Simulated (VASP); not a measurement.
# Sb (I4/mmm) in VASP: single point with PBEsol

Aim: the single point of Sb with PBEsol.

Program: VASP 6.6.1. These are calculated values, not measurements. Logs are shortened: lines on timing, memory, paths and dates and some standing lists are left out, and cuts for length are marked.

## 1. The cell of the first run

It takes space group I4/mmm (No. 139, tetragonal). Conventional cell: a = 3.010 Å, b = 3.010 Å, c = 5.010 Å, α = 90.00°, β = 90.00°, γ = 90.00°. Within 4.0 Å of Sb (site symmetry 4/mmm) lie 12 Sb at 3.01 to 3.29 Å.

## 2. Single point, PBEsol (zz strain of +1 %)

File INCAR:

```
SYSTEM = Sb
  ALGO = Normal
  EDIFF = 1E-6
  ENCUT = 520
  GGA = PS
  ISIF = 2
  ISMEAR = -1
  ISYM = 0
  LASPH = .TRUE.
  LCHARG = .TRUE.
  LELF = .TRUE.
  LREAL = .FALSE.
  LVHAR = .TRUE.
  LWAVE = .FALSE.
  NBANDS = 8
  NELM = 60
  PREC = Accurate
  SIGMA = 0.03
```

File KPOINTS:

```
k-points
0
G
  13 13 15
  0 0 0
```

File POSCAR:

```
Sb
1.0
   -1.5050000000      1.5050000000      2.5048000000
    1.5050000000     -1.5050000000      2.5048000000
    1.5050000000      1.5050000000     -2.5048000000
Sb
1
Direct
    0.0000000000      0.0000000000      0.0000000000
```

Potentials or basis: VASP PAW PBE potentials, release 64 (Sb).

The run is started by

```bash
> cat potpaw_PBE.64/Sb/POTCAR > POTCAR
> mpirun -np 1 vasp_std > vasp.out
```

OUTCAR:

```text
SYSTEM = Sb
   EDIFF = 1E-6
   ENCUT = 520
   GGA = PS
   ISIF = 2
   ISMEAR = -1
   ISYM = 0
   LASPH = .TRUE.
   LREAL = .FALSE.
   NELM = 60
   PREC = Accurate

 ion  position               nearest neighbor table
   1  0.000  0.000  0.000-

IMPORTANT INFORMATION: All symmetrisations will be switched off!
NOSYMM: (Re-)initialisation of all symmetry stuff for point group C_1.

----------------------------------------------------------------------------------------

                                     Primitive cell

  volume of cell :      22.6937

  direct lattice vectors                    reciprocal lattice vectors
    -1.505000000  1.505000000  2.504800000     0.000000000  0.332225914  0.199616736
     1.505000000 -1.505000000  2.504800000     0.332225914  0.000000000  0.199616736
     1.505000000  1.505000000 -2.504800000     0.332225914  0.332225914  0.000000000

  length of vectors
     3.286954980  3.286954980  3.286954980     0.387583409  0.387583409  0.469838393

  position of ions in fractional coordinates (direct lattice)
     0.000000000  0.000000000  0.000000000

  ion indices of the primitive-cell ions
   primitive index   ion index
                 1           1

----------------------------------------------------------------------------------------

 KPOINTS: k-points

Automatic generation of k-mesh.
 Grid dimensions read from file:
 generate k-points for:   13   13   15

 Generating k-lattice:

  Cartesian coordinates                     Fractional coordinates (reciprocal lattice)
     0.000000000  0.025555840  0.015355134     0.076923077  0.000000000 -0.000000000
     0.025555840  0.000000000  0.015355134     0.000000000  0.076923077 -0.000000000
     0.022148394  0.022148394  0.000000000     0.000000000  0.000000000  0.066666667

  Length of vectors
     0.029814108  0.029814108  0.031322560

  Shift w.r.t. Gamma in fractional coordinates (k-lattice)
     0.000000000  0.000000000  0.000000000

 -----------------------------------------------------------------------------
|                                                                             |
|           W    W    AA    RRRRR   N    N  II  N    N   GGGG   !!!           |
|           W    W   A  A   R    R  NN   N  II  NN   N  G    G  !!!           |
|           W    W  A    A  R    R  N N  N  II  N N  N  G       !!!           |
|           W WW W  AAAAAA  RRRRR   N  N N  II  N  N N  G  GGG   !            |
|           WW  WW  A    A  R   R   N   NN  II  N   NN  G    G                |
|           W    W  A    A  R    R  N    N  II  N    N   GGGG   !!!           |
[... 69 lines left out ...]
   NFREE  =      0    steps in history (QN), initial steepest desc. (CG)
   ISIF   =      2    stress and relaxation
   ISYM   =      0    0-nonsym 1-usesym 2-fastsym
   POTIM  = 0.5000    time-step for ionic-motion
   TEBEG  =    0.0;   TEEND  =   0.0 temperature during run
   PSTRESS=    0.0 pullay stress
   NELECT =       5.0000    total number of electrons
   NUPDOWN=      -1.0000    fix difference up-down
   EMIN   =  10.00;   EMAX   =-10.00  energy-range for DOS
   EFERMI =   0.00;   METHOD = LEGACY
   ISMEAR =    -1;   SIGMA  =   0.03  broadening in eV -4-tet -1-fermi 0-gaus
   EFERMI_NEDOS =   21; number of points for ismear=-14 and -15
   IALGO  =     38    algorithm
   IMIX   =      4    mixing-type and parameters
     AMIX     =   0.40;   BMIX     =  1.00
     AMIX_MAG =   1.60;   BMIX_MAG =  1.00
  volume/ion in A,a.u.               =      22.69       153.14
  Fermi-wavevector in a.u.,A,eV,Ry     =   0.988772  1.868508 13.302008  0.977670
  Thomas-Fermi vector in A             =   2.120323
   LORBIT       =      0    0 simple, 1 ext, 2 COOP (PROOUT), +10 PAW based schemes
   GGA     = PS    functional components
   LHFCALC =     F    Hartree Fock is set to
   AEXX    =    0.0000 exact exchange contribution
   IVDW    =     0    specifies the selected vdW correction
   LEPSILON=     F    determine dielectric tensor
   LRPA    =     F    only Hartree local field effects (RPA)
 non-spin polarized calculation
  energy-cutoff  :      520.00
  volume of cell :       22.69
 maximum number of plane-waves:       634
   NGX = 13   NGY = 13   NGZ = 13

 number of electron       5.0000000 magnetization

 Free energy of the ion-electron system (eV)
  ---------------------------------------------------
  ext. energy  EPLUGINS =         0.00000000
  ---------------------------------------------------
  free energy    TOTEN  =        -4.17113415 eV

  energy without entropy =       -4.16917744  energy(sigma->0) =       -4.17015579

 E-fermi :  10.8051     XC(G=0): -11.0826

 val. band max:       10.8048375303   @ k =   0.1538   0.3077   0.2667
 cond. band min:      10.8143046503   @ k =  -0.2308   0.1538   0.1333
 fundamental gap:      0.0094671200
 Fermi energy:        10.8051435421

 k-point     1 :       0.0000    0.0000    0.0000
  band No.  band energies     occupation
      1      -3.6438      2.00000
      2      17.1220      0.00000
      3      17.4859      0.00000
      4      17.4892      0.00000
      5      20.9048      0.00000
      6      21.3001      0.00000
      7      21.9909      0.00000
      8      21.9930      0.00000
[... 243 lines left out ...]
 k-point    24 :       0.2308    0.1538    0.0000
  band No.  band energies     occupation
      1      -1.4192      2.00000
      2       9.8076      2.00000
      3      12.2038      0.00000
      4      14.5682      0.00000
      5      19.7666      0.00000
      6      20.8969      0.00000
      7      22.4523      0.00000
      8      23.5348      0.00000

 [... further k-points ...]

------------------------ aborting loop because EDIFF is reached ----------------------------------------

  FORCE on cell =-STRESS in cart. coord.  units (eV):
  Direction    XX          YY          ZZ          XY          YZ          ZX
  --------------------------------------------------------------------------------------
  -------------------------------------------------------------------------------------
  Total        2.1527806      2.1527852      1.7353613      0.0278483     -0.0328064     -0.0328068
  in kB      151.9862510    151.9865743    122.5164648      1.9660919     -2.3161331     -2.3161577
  external PRESSURE =     142.1630967 kB  Pullay stress =       0.0000000 kB

 VOLUME and BASIS-vectors are now :
 -----------------------------------------------------------------------------
  energy-cutoff  :      520.00
  volume of cell :       22.69
      direct lattice vectors                 reciprocal lattice vectors
    -1.505000000  1.505000000  2.504800000     0.000000000  0.332225914  0.199616736
     1.505000000 -1.505000000  2.504800000     0.332225914  0.000000000  0.199616736
     1.505000000  1.505000000 -2.504800000     0.332225914  0.332225914  0.000000000

 POSITION                                       TOTAL-FORCE (eV/Angst)
 -----------------------------------------------------------------------------------
      0.00000      0.00000      0.00000        -0.000000     -0.000000      0.000000
 -----------------------------------------------------------------------------------
    total drift:                               -0.000000     -0.000000      0.000000

  FREE ENERGIE OF THE ION-ELECTRON SYSTEM (eV)
  ---------------------------------------------------
  free  energy   TOTEN  =        -4.1711341484 eV

  energy  without entropy=       -4.1691774396  energy(sigma->0) =       -4.17015579
```

stdout:

```text
POSCAR found type information on POSCAR Sb
 POSCAR found :  1 types and       1 ions
 scaLAPACK will be used
 -----------------------------------------------------------------------------
|                                                                             |
|                                                                             |
[... 21 lines left out ...]
|     Results are often still useful ...                                      |
|                                                                             |
 -----------------------------------------------------------------------------

 POSCAR, INCAR and KPOINTS ok, starting setup
 FFT: planning ... GRIDC
 FFT: planning ... GRID_SOFT
 FFT: planning ... GRID
 WAVECAR not read
 entering main loop
```

It took 78 s on 1 thread of Intel Xeon 8481C, shared host; peak memory 0.34 GiB.

Results:

```
Free energy            : -4.1711 eV
Pressure               : 14.2 GPa
Band gap on the k mesh : zero (an odd number of electrons rules out a gap without spin polarisation)
```

Stress tensor (GPa, compression positive):
```
15.20  0.20 -0.23
 0.20 15.20 -0.23
-0.23 -0.23 12.25
```

Caveat: the cell differs from its parent crystal (zz strain of +1 %); the cell stands under pressure; the PAW data sets were made with another functional, which shifts forces and pressure a little; spin-orbit coupling is left out, which moves the levels of the heavy elements; an odd number of electrons without spin polarisation forces a metal; a magnetic or distorted state may lie lower.
